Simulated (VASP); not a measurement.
Runs of VASP 6.6.1 on Sb. The structure is that of space group P6_3/mmc (No. 194), or close to it. The cells are those of the table. This isn't the form of Sb at room conditions, which is rhombohedral.

| cell | gap on the mesh (eV) | pressure (GPa) |
| --- | --- | --- |
| a = 3.369, b = 3.369, c = 5.410 Å, angles 90.0, 90.0, 120.0°, 2 atoms | none | (a) |
| a = 3.318, b = 3.318, c = 5.410 Å, angles 90.0, 90.0, 120.0°, 2 atoms | none | 0.7 |
| a = 3.369, b = 3.369, c = 5.170 Å, angles 90.0, 90.0, 120.0°, 2 atoms | none | 1.8 |
| a = 3.420, b = 3.420, c = 5.170 Å, angles 90.0, 90.0, 120.0°, 2 atoms | none | -0.3 |
| a = 3.420, b = 3.420, c = 5.250 Å, angles 90.0, 90.0, 120.0°, 2 atoms | none | (b) |
| a = 3.369, b = 3.369, c = 5.250 Å, angles 90.0, 90.0, 120.0°, 2 atoms | none | 0.8 |
| a = 3.369, b = 3.369, c = 5.490 Å, angles 90.0, 90.0, 120.0°, 2 atoms | none | -2.2 |
| a = 3.318, b = 3.318, c = 5.490 Å, angles 90.0, 90.0, 120.0°, 2 atoms | none | -0.3 |

Alike in all rows: task single point; level PBE+D3(BJ); potentials or basis VASP PAW PBE potentials, release 64 (Sb); no spin polarisation; k mesh 18 × 18 × 10; cutoff (eV) 520; smearing gaussian 0.15 eV.

Task: Estimate the missing entries.

Result: (a) -1.3; (b) -1.2.

Caveats: spin-orbit coupling is left out, which moves the levels of the heavy elements.

A k mesh can miss the band edges, and the runs leave out spin-orbit coupling on Sb.

A gap of «none» marks levels without a gap at the run's occupations.

Run times: 8 timed runs behind this (PBE+D3(BJ) single point; inputs of 2 atoms) needed 88 s to 1.8 min of wall time each (median 1.7 min), on one MPI rank of AMD EPYC 7R13 (Zen 3). Launch command: `mpirun -np 1 vasp_std > vasp.out`. The hosts were shared with other jobs, which can slow a run.
